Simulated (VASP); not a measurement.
Here is a VASP 6.6.1 calculation.

Contents of INCAR:

```
SYSTEM = NiO
PREC = Accurate
ENCUT = 520
EDIFF = 1E-8
ISMEAR = -1
SIGMA = 0.03
LREAL = .FALSE.
LASPH = .TRUE.
NELM = 150
ALGO = Normal
ISIF = 2
LWAVE = .FALSE.
LCHARG = .FALSE.
ISPIN = 2
MAGMOM = 1.5 0
LORBIT = 11
LMAXMIX = 4
GGA = PE
LEFG = .TRUE.
NBANDS = 19
```

KPOINTS

```
regular mesh
0
G
  17 17 17
  0 0 0
```

File POSCAR:

```
NiO
1.0
    0.0000000000      2.0772739395      2.0772739395
    2.0772739395      0.0000000000      2.0772739395
    2.0772739395      2.0772739395      0.0000000000
Ni O
1 1
Direct
    0.0000000000      0.0000000000      0.0000000000
    0.5000000000      0.5000000000      0.5000000000
```

Potentials or basis: VASP PAW PBE potentials, release 64 (Ni, O).

The run is started by

```console
$ cat potpaw_PBE.64/Ni/POTCAR potpaw_PBE.64/O/POTCAR > POTCAR
$ mpirun -np 1 vasp_std > vasp.out
```

Problem. What does it give for the site moments?

Solution. Ni +1.37; O +0.24 μB.

Problem. Predict the pressure.

Solution. 7.7 GPa.

Problem. Estimate the net moment.

Solution. 1.66 μB per cell.

Caveat: the cell stands under pressure; a cell with one magnetic atom can't hold antiferromagnetic order, which such compounds often take.

Time and hardware: the VASP run behind this (2 atoms in its input) needed 1.9 min (wall time) on one MPI rank of Intel Xeon Platinum 8259CL (Skylake/Cascade Lake). The host was shared with other jobs, which can slow a run.
